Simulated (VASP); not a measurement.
A run of VASP 6.6.1:

INCAR

```
  PREC = Accurate
  ENCUT = 520
  EDIFF = 1E-6
  ISMEAR = 0
  SIGMA = 0.15
  LREAL = F
  LASPH = T
  NELM = 60
  ALGO = Normal
  ISIF = 2
  LWAVE = F
  LCHARG = F
  GGA = CA
  NBANDS = 11
```

KPOINTS

```
regular mesh
0
Gamma
  16 16 16
```

File POSCAR:

```
HCl
1.0
    0.0000000000      2.7375000000      2.6006250000
    2.7375000000      0.0000000000      2.6006250000
    2.7375000000      2.7375000000      0.0000000000
H Cl
1 1
Direct
    0.0000000000      0.0000000000      0.0000000000
    0.5000000000      0.5000000000      0.5000000000
```

Potentials or basis: VASP PAW LDA potentials, release 64 (H, Cl).

Run with:

```bash
$ cat potpaw_LDA.64/H/POTCAR potpaw_LDA.64/Cl/POTCAR > POTCAR
$ mpirun -np 1 vasp_std > vasp.out
```

Hardware: 1 thread of Intel(R) Xeon(R) 6975P-C (Granite Rapids), on a shared host.

Question: How long does it take, and how much memory?

Answer: Run time: 46 s on 1 thread of Intel(R) Xeon(R) 6975P-C (Granite Rapids) (shared host), peak memory 0.24 GiB. Counts: scf iterations 13, k points 349.
